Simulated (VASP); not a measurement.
Wanted: the native input for a VASP 6.6.1 run.

```
Task                   : relaxation of cell and atoms
Functional             : r2SCAN
Potentials or basis    : VASP PAW PBE potentials, release 64 (I)
Cutoff                 : 600 eV
k mesh                 : 7 × 7 × 4
Occupations            : fermi-dirac, width 0.05 eV
Spin                   : no spin polarisation
Target pressure        : 60 GPa
Dipole correction      : no
Further INCAR settings : ALGO = Normal; EDIFF = 1e-07; IBRION = 2; EDIFFG = -0.01; NSW = 80; ISIF = 3
```

Crystal: I.

```
I
1.0
     3.59000    0.00000    0.00000
    -1.79500    3.10903    0.00000
     0.00000    0.00000    5.86247
I
2
Direct
  0.33333 0.66667 0.25000
  0.66667 0.33333 0.75000
```

One way to write it, as run:

POSCAR

```
I
1.0
    3.5900000000      0.0000000000      0.0000000000
   -1.7950000000      3.1090311996      0.0000000000
    0.0000000000      0.0000000000      5.8624700000
I
2
Direct
    0.3333333333      0.6666666667      0.2500000000
    0.6666666667      0.3333333333      0.7500000000
```

INCAR.step1

```
SYSTEM = I
PREC = Accurate
ENCUT = 600
ISMEAR = -1
SIGMA = 0.05
LREAL = .False.
LASPH = .True.
NELM = 60
GGA = PE
ALGO = Normal
EDIFF = 1E-4
LWAVE = .True.
LCHARG = .False.
```

INCAR.step2

```
SYSTEM = I
PREC = Accurate
ENCUT = 600
EDIFF = 1E-7
ISMEAR = -1
SIGMA = 0.05
LREAL = .False.
LASPH = .True.
NELM = 60
ALGO = Normal
ISIF = 3
LWAVE = .False.
LCHARG = .False.
METAGGA = R2SCAN
LMIXTAU = .True.
IBRION = 2
NSW = 80
EDIFFG = -0.01
PSTRESS = 600.0
ISTART = 1
```

KPOINTS

```
regular mesh
0
Gamma
  7 7 4
  0 0 0
```

Potentials or basis: VASP PAW PBE potentials, release 64 (I).

Command:

```sh
$ cat potpaw_PBE.64/I/POTCAR > POTCAR
$ cp INCAR.step1 INCAR
$ mpirun -np 1 vasp_std > vasp.out
$ cp INCAR.step2 INCAR
$ mpirun -np 1 vasp_std > vasp.out
```

Results of the run:

```yaml
Relaxed_volume: 20.13 Å³/atom
Relaxed_cell: a = 2.987 Å, b = 2.987 Å, c = 5.210 Å, α = 90.00°, β = 90.00°, γ = 120.00°
Space_group_after_relaxing_to_0.1_Å: P6_3/mmc (No. 194)
Energy_change_on_relaxing_the_run_minimises_the_enthalpy: +1631.8 meV/atom
Ionic_steps: 17
Pressure_after_relaxing: 60.0 GPa
Band_gap_on_the_k_mesh: zero (bands 7 and 8 overlap by 6.12 eV)
```

Caveat: the cell is relaxed towards a set pressure, so the run minimises the enthalpy, not the energy; the volume moved by over 15 % at a fixed basis, so the end points are rough; the PAW data sets were made with another functional, which shifts forces and pressure a little; spin-orbit coupling is left out, which moves the levels of the heavy elements.

It took 21 min on 1 thread of Intel(R) Xeon(R) Platinum 8259CL CPU @ 2.50GHz (Skylake/Cascade Lake), with other jobs on the host, peak memory 0.32 GiB.
